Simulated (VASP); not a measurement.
# Bi2Se3 (R-3m) in VASP: notebook

Bi2Se3 is run at these levels: LDA; tasks: single point.

Program: VASP 6.6.1. These are calculated values, not measurements. Logs are shortened: lines on timing, memory, paths and dates and some standing lists are left out, and cuts for length are marked.

### Step 1. The cell of the first run

Symmetry: R-3m, No. 166, trigonal system. The conventional cell has a = 4.105 Å, b = 4.105 Å, c = 27.885 Å, α = 90.00°, β = 90.00°, γ = 120.00°. Within 3.7 Å of Bi (site symmetry 3m) lie 6 Se at 2.84 to 3.04 Å. Within 4.2 Å of Se (site symmetry -3m) lie 6 Bi at 3.04 Å and 12 Se at 4.11 to 4.19 Å. Se (site symmetry 3m) has 3 Bi at 2.84 Å and 3 Se at 3.36 Å within 3.7 Å.

### Step 2. Single point, LDA

File INCAR:

```
SYSTEM = Bi2Se3
ALGO = Normal
EDIFF = 1E-6
ENCUT = 500
GGA = CA
GGA_COMPAT = .False.
ISIF = 2
ISMEAR = 0
LASPH = .True.
LCHARG = .True.
LELF = .True.
LREAL = .False.
LVHAR = .True.
LWAVE = .False.
NBANDS = 32
NELM = 120
PREC = Accurate
SIGMA = 0.01
```

File KPOINTS:

```
k-points
0
Gamma
  8 8 8
  0 0 0
```

File POSCAR:

```
Bi2Se3
1.0
    2.0525748694      1.1850546534      9.2951656723
   -2.0525748694      1.1850546534      9.2951656723
    0.0000000000     -2.3701093068      9.2951656723
Bi Se
2 3
Direct
    0.4013444852      0.4013444852      0.4013444852
    0.5986555148      0.5986555148      0.5986555148
    0.0000000000      0.0000000000      0.0000000000
    0.2092672972      0.2092672972      0.2092672972
    0.7907327028      0.7907327028      0.7907327028
```

Potentials or basis: VASP PAW LDA potentials, release 64 (Bi_d, Se).

Command:

```sh
$ cat potpaw_LDA.64/Bi_d/POTCAR potpaw_LDA.64/Se/POTCAR > POTCAR
$ mpirun -np 1 vasp_std > vasp.out
```

OUTCAR:

```text
SYSTEM = Bi2Se3
   EDIFF = 1E-6
   ENCUT = 500
   GGA = CA
   ISIF = 2
   ISMEAR = 0
   LASPH = .True.
   LREAL = .False.
   NELM = 120
   PREC = Accurate

 ion  position               nearest neighbor table
   1  0.401  0.401  0.401-   5 2.84   5 2.84   5 2.84   3 3.04   3 3.04   3 3.04
   2  0.599  0.599  0.599-   4 2.84   4 2.84   4 2.84   3 3.04   3 3.04   3 3.04
   3  0.000  0.000  0.000-   2 3.04   2 3.04   1 3.04   1 3.04   2 3.04   1 3.04
   4  0.209  0.209  0.209-   2 2.84   2 2.84   2 2.84
   5  0.791  0.791  0.791-   1 2.84   1 2.84   1 2.84

  LATTYP: Found a trigonal (rhomboedric) cell.
 ALAT       =     9.5925764527
 COS(alpha) =     0.9084291023

  Lattice vectors:

 A1 = (   2.0525748694,   1.1850546534,   9.2951656723)
 A2 = (  -2.0525748694,   1.1850546534,   9.2951656723)
 A3 = (   0.0000000000,  -2.3701093068,   9.2951656723)

Analysis of symmetry for initial positions (statically):
=====================================================================
 Subroutine PRICEL returns:
 Original cell was already a primitive cell.

 Routine SETGRP: Setting up the symmetry group for a
 trigonal (rhombohedral) supercell.

 Subroutine GETGRP returns: Found 12 space group operations
 (whereof 12 operations were pure point group operations)
 out of a pool of 12 trial point group operations.

The static configuration has the point symmetry D_3d.

Analysis of symmetry for dynamics (positions and initial velocities):
=====================================================================
 Subroutine PRICEL returns:
 Original cell was already a primitive cell.

 Routine SETGRP: Setting up the symmetry group for a
 trigonal (rhombohedral) supercell.

 Subroutine GETGRP returns: Found 12 space group operations
 (whereof 12 operations were pure point group operations)
 out of a pool of 12 trial point group operations.

The dynamic configuration has the point symmetry D_3d.

 Subroutine INISYM returns: Found 12 space group operations
 (whereof 12 operations are pure point group operations),
 and found     1 'primitive' translations

----------------------------------------------------------------------------------------

                                     Primitive cell

  volume of cell :     135.6581

  direct lattice vectors                    reciprocal lattice vectors
     2.052574869  1.185054653  9.295165672     0.243596474  0.140640490  0.035860935
    -2.052574869  1.185054653  9.295165672    -0.243596474  0.140640490  0.035860935
     0.000000000 -2.370109307  9.295165672     0.000000000 -0.281280979  0.035860935

  length of vectors
     9.592576453  9.592576453  9.592576453     0.283557747  0.283557747  0.283557747

  position of ions in fractional coordinates (direct lattice)
     0.401344485  0.401344485  0.401344485
     0.598655515  0.598655515  0.598655515
     0.000000000  0.000000000  0.000000000
     0.209267297  0.209267297  0.209267297
     0.790732703  0.790732703  0.790732703

  ion indices of the primitive-cell ions
   primitive index   ion index
                 1           1
                 2           2
                 3           3
                 4           4
                 5           5

----------------------------------------------------------------------------------------

 KPOINTS: k-points

Automatic generation of k-mesh.
 Grid dimensions read from file:
 generate k-points for:    8    8    8

 Generating k-lattice:

  Cartesian coordinates                     Fractional coordinates (reciprocal lattice)
     0.030449559  0.017580061  0.004482617     0.125000000 -0.000000000 -0.000000000
    -0.030449559  0.017580061  0.004482617    -0.000000000  0.125000000 -0.000000000
     0.000000000 -0.035160122  0.004482617    -0.000000000 -0.000000000  0.125000000

  Length of vectors
     0.035444718  0.035444718  0.035444718

  Shift w.r.t. Gamma in fractional coordinates (k-lattice)
     0.000000000  0.000000000  0.000000000

 Subroutine IBZKPT returns following result:
 ===========================================

 Found     65 irreducible k-points:

 Following reciprocal coordinates:
            Coordinates               Weight
  0.000000  0.000000  0.000000      1.000000
  0.125000  0.000000 -0.000000      6.000000
  0.250000  0.000000 -0.000000      6.000000
  0.375000  0.000000  0.000000      6.000000
  0.500000  0.000000 -0.000000      3.000000
  0.125000  0.125000 -0.000000      6.000000
[... 16 lines left out ...]
  0.250000  0.125000  0.125000      6.000000
  0.375000  0.125000  0.125000      6.000000
 [... further k-points ...]
   k-points           NKPTS =     65   k-points in BZ     NKDIM =     65   number of bands    NBANDS=     32
   number of dos      NEDOS =    301   number of ions     NIONS =      5
   total plane-waves  NPLWV = 343000
   dimension x,y,z NGX =    70 NGY =   70 NGZ =   70
   dimension x,y,z NGXF=   140 NGYF=  140 NGZF=  140
   ions per type =               2   3
   NGX,Y,Z   is equivalent  to a cutoff of  12.13, 12.13, 12.13 a.u.
   NGXF,Y,Z  is equivalent  to a cutoff of  24.26, 24.26, 24.26 a.u.
 SYSTEM =  Bi2Se3
   PREC   = accura    normal or accurate (medium, high low for compatibility)
   ISTART =      0    job   : 0-new  1-cont  2-samecut
   ICHARG =      2    charge: 1-file 2-atom 10-const
   ISPIN  =      1    spin polarized calculation?
   LNONCOLLINEAR =      F non collinear calculations
   LSORBIT =      F    spin-orbit coupling
   LASPH  =      T    aspherical Exc in radial PAW
   ENCUT  =  500.0 eV  36.75 Ry    6.06 a.u.  17.49 17.49 17.49*2*pi/ulx,y,z
   NELM   =    120;   NELMIN=  2; NELMDL= -5     # of ELM steps
   EDIFF  = 0.1E-05   stopping-criterion for ELM
   LREAL  =      F    real-space projection
   EDIFFG = 0.1E-04   stopping-criterion for IOM
   NSW    =      0    number of steps for IOM
   IBRION =     -1    ionic relax: 0-MD 1-quasi-New 2-CG
   NFREE  =      0    steps in history (QN), initial steepest desc. (CG)
   ISIF   =      2    stress and relaxation
   ISYM   =      2    0-nonsym 1-usesym 2-fastsym
   POTIM  = 0.5000    time-step for ionic-motion
   TEBEG  =    0.0;   TEEND  =   0.0 temperature during run
   PSTRESS=    0.0 pullay stress
   NELECT =      48.0000    total number of electrons
   NUPDOWN=      -1.0000    fix difference up-down
   EMIN   =  10.00;   EMAX   =-10.00  energy-range for DOS
   EFERMI =   0.00;   METHOD = LEGACY
   ISMEAR =     0;   SIGMA  =   0.01  broadening in eV -4-tet -1-fermi 0-gaus
   EFERMI_NEDOS =   21; number of points for ismear=-14 and -15
   IALGO  =     38    algorithm
   IMIX   =      4    mixing-type and parameters
     AMIX     =   0.40;   BMIX     =  1.00
     AMIX_MAG =   1.60;   BMIX_MAG =  1.00
  volume/ion in A,a.u.               =      27.13       183.09
  Fermi-wavevector in a.u.,A,eV,Ry     =   1.157906  2.188125 18.241962  1.340746
  Thomas-Fermi vector in A             =   2.294513
   LORBIT       =      0    0 simple, 1 ext, 2 COOP (PROOUT), +10 PAW based schemes
   GGA     = CA    functional components
   LHFCALC =     F    Hartree Fock is set to
   AEXX    =    0.0000 exact exchange contribution
   IVDW    =     0    specifies the selected vdW correction
   LEPSILON=     F    determine dielectric tensor
   LRPA    =     F    only Hartree local field effects (RPA)
 non-spin polarized calculation
 Gauss-broadening in eV      SIGMA  =   0.01
  energy-cutoff  :      500.00
  volume of cell :      135.66
 maximum number of plane-waves:      3477
 NGX is ok and might be reduce to    70

 number of electron      47.9999992 magnetization

 Free energy of the ion-electron system (eV)
  ---------------------------------------------------
  ext. energy  EPLUGINS =         0.00000000
  ---------------------------------------------------
  free energy    TOTEN  =       -23.42844547 eV

  energy without entropy =      -23.42844511  energy(sigma->0) =      -23.42844529

 E-fermi :   5.4756     XC(G=0): -10.0162

 val. band max:        5.4553293273   @ k =   0.0000   0.0000   0.0000
 cond. band min:       5.4959678144   @ k =   0.0000   0.0000   0.0000
 fundamental gap:      0.0406384872
 Fermi energy:         5.4756485810

 k-point     1 :       0.0000    0.0000    0.0000
  band No.  band energies     occupation
      1     -17.6944      2.00000
      2     -17.6944      2.00000
      3     -17.6918      2.00000
      4     -17.6918      2.00000
      5     -17.6776      2.00000
      6     -17.6745      2.00000
[... 24 lines left out ...]
     31      11.0865      0.00000
     32      12.1156      0.00000

 k-point     2 :       0.1250    0.0000   -0.0000
  band No.  band energies     occupation
      1     -17.6973      2.00000
      2     -17.6942      2.00000
      3     -17.6907      2.00000
      4     -17.6881      2.00000
      5     -17.6753      2.00000
      6     -17.6724      2.00000
[... 24 lines left out ...]
     31      10.6180      0.00000
     32      11.2370      0.00000

 k-point     3 :       0.2500    0.0000   -0.0000
  band No.  band energies     occupation
      1     -17.7056      2.00000
      2     -17.7009      2.00000
      3     -17.6835      2.00000
      4     -17.6808      2.00000
      5     -17.6767      2.00000
      6     -17.6716      2.00000
[... 24 lines left out ...]
     31       9.7506      0.00000
     32      11.4887      0.00000

 k-point     4 :       0.3750    0.0000    0.0000
  band No.  band energies     occupation
      1     -17.7150      2.00000
      2     -17.7084      2.00000
      3     -17.6810      2.00000
      4     -17.6809      2.00000
      5     -17.6764      2.00000
      6     -17.6755      2.00000
[... 654 lines left out ...]
     31      11.0807      0.00000
     32      11.9991      0.00000

 k-point    23 :       0.2500    0.1250    0.1250
  band No.  band energies     occupation
      1     -17.6973      2.00000
      2     -17.6942      2.00000
      3     -17.6907      2.00000
      4     -17.6881      2.00000
      5     -17.6752      2.00000
      6     -17.6725      2.00000
[... 24 lines left out ...]
     31      10.5689      0.00000
     32      11.4675      0.00000

 k-point    24 :       0.3750    0.1250    0.1250
  band No.  band energies     occupation
      1     -17.7056      2.00000
      2     -17.7009      2.00000
      3     -17.6834      2.00000
      4     -17.6808      2.00000
      5     -17.6767      2.00000
      6     -17.6716      2.00000
[... 24 lines left out ...]
     31       9.8424      0.00000
     32      11.5497      0.00000

 [... further k-points ...]

------------------------ aborting loop because EDIFF is reached ----------------------------------------

  FORCE on cell =-STRESS in cart. coord.  units (eV):
  Direction    XX          YY          ZZ          XY          YZ          ZX
  --------------------------------------------------------------------------------------
  -------------------------------------------------------------------------------------
  Total        0.1578973      0.1578973      0.1548965      0.0000000      0.0000000      0.0000000
  in kB        1.8648317      1.8648317      1.8293902      0.0000000      0.0000000      0.0000000
  external PRESSURE =       1.8530178 kB  Pullay stress =       0.0000000 kB

 VOLUME and BASIS-vectors are now :
 -----------------------------------------------------------------------------
  energy-cutoff  :      500.00
  volume of cell :      135.66
      direct lattice vectors                 reciprocal lattice vectors
     2.052574869  1.185054653  9.295165672     0.243596474  0.140640490  0.035860935
    -2.052574869  1.185054653  9.295165672    -0.243596474  0.140640490  0.035860935
     0.000000000 -2.370109307  9.295165672     0.000000000 -0.281280979  0.035860935

 POSITION                                       TOTAL-FORCE (eV/Angst)
 -----------------------------------------------------------------------------------
      0.00000      0.00000     11.19169         0.000000      0.000000     -0.016942
      0.00000      0.00000     16.69381         0.000000      0.000000      0.016942
      0.00000      0.00000      0.00000         0.000000     -0.000000      0.000000
      0.00000      0.00000      5.83552         0.000000     -0.000000     -0.031598
      0.00000      0.00000     22.04997         0.000000      0.000000      0.031598
 -----------------------------------------------------------------------------------
    total drift:                                0.000000      0.000000     -0.000000

  FREE ENERGIE OF THE ION-ELECTRON SYSTEM (eV)
  ---------------------------------------------------
  free  energy   TOTEN  =       -23.4284454671 eV

  energy  without entropy=      -23.4284451122  energy(sigma->0) =      -23.42844529
```

Wall time 34 min (1 thread of Oxide Virtual Turin-like, shared host); peak memory 0.61 GiB.

What came out:

- Free energy: -23.4284 eV
- Pressure: 0.2 GPa
- Largest force: 0.032 eV/Å
- Band gap on the k mesh: 0.04 eV

Forces in eV/Å, atoms in the order of the input:
```
Bi   0.000  0.000 -0.017
Bi   0.000  0.000  0.017
Se   0.000  0.000  0.000
Se   0.000  0.000 -0.032
Se   0.000  0.000  0.032
```

Levels at points of the mesh, in eV from the valence-band top:
```tsv
k point	band 20	band 21	band 22	band 23	band 24	band 25	band 26	band 27	band 28	band 29
(0.00, 0.00, 0.00)	-2.05	-2.05	-1.32	-1.32	0.00	0.04	1.16	1.16	2.04	2.67
(0.50, 0.00, 0.00)	-3.31	-3.28	-2.49	-1.31	-0.52	0.63	1.64	2.85	3.17	3.85
(0.50, 0.50, 0.00)	-2.65	-2.14	-2.02	-1.91	-1.00	1.16	1.84	2.52	2.92	3.36
(0.50, 0.50, 0.50)	-1.70	-1.67	-1.60	-1.60	-0.62	0.65	1.58	1.58	1.93	2.21
```

Caveat: spin-orbit coupling is left out, which moves the levels of the heavy elements. A k mesh can miss the band edges.

### Step 3. Single point, LDA

This run uses another cell than the first one, of 28.38 Å³/atom.

File INCAR:

```
SYSTEM = Bi2Se3
PREC = Accurate
ENCUT = 500
EDIFF = 1E-6
ISMEAR = 0
SIGMA = 0.01
LREAL = .False.
LASPH = .True.
NELM = 120
ALGO = Normal
ISIF = 2
LWAVE = .False.
LCHARG = .True.
GGA = CA
LELF = .True.
LVHAR = .True.
NBANDS = 32
GGA_COMPAT = .False.
```

File KPOINTS:

```
Automatic mesh
0
Gamma
  8 8 8
  0 0 0
```

File POSCAR:

```
Bi2Se3
1.0
    2.0715000000      1.1959810826      9.5453333333
   -2.0715000000      1.1959810826      9.5453333333
    0.0000000000     -2.3919621653      9.5453333333
Bi Se
2 3
Direct
    0.3998887881      0.3998887881      0.3998887881
    0.6001112119      0.6001112119      0.6001112119
    0.0000000000      0.0000000000      0.0000000000
    0.2125895277      0.2125895277      0.2125895277
    0.7874104723      0.7874104723      0.7874104723
```

Potentials or basis: VASP PAW LDA potentials, release 64 (Bi_d, Se).

Command:

```sh
$ cat potpaw_LDA.64/Bi_d/POTCAR potpaw_LDA.64/Se/POTCAR > POTCAR
$ mpirun -np 1 vasp_std > vasp.out
```

Wall time 33 min (1 thread of Oxide Virtual Turin-like, shared host); peak memory 0.58 GiB.

The run converged. Its results:

| Property | Result |
| --- | --- |
| Free energy | -23.3999 eV |
| Pressure | -1.4 GPa |
| Largest force | 0.031 eV/Å |
| Band gap on the k mesh | 0.09 eV |

Forces in eV/Å, atoms in the order of the input:
```
Bi   0.000  0.000 -0.016
Bi   0.000  0.000  0.016
Se   0.000  0.000  0.000
Se   0.000  0.000 -0.031
Se   0.000  0.000  0.031
```

Stress tensor (GPa, compression positive):
```
-1.43  0.00  0.00
 0.00 -1.43  0.00
 0.00  0.00 -1.27
```

Levels at points of the mesh, in eV from the valence-band top:
| k point | band 22 | band 23 | band 24 | band 25 | band 26 | band 27 |
| --- | --- | --- | --- | --- | --- | --- |
| (0.00, 0.00, 0.00) | -1.20 | -1.20 | 0.00 | 0.09 | 1.34 | 1.34 |
| (0.50, 0.00, 0.00) | -2.10 | -1.22 | -0.55 | 0.78 | 1.90 | 2.94 |
| (0.50, 0.50, 0.00) | -1.85 | -1.62 | -0.98 | 1.31 | 1.93 | 2.55 |
| (0.50, 0.50, 0.50) | -1.38 | -1.38 | -0.48 | 0.55 | 1.63 | 1.63 |

Caveat: spin-orbit coupling is left out, which moves the levels of the heavy elements. A k mesh can miss the band edges.
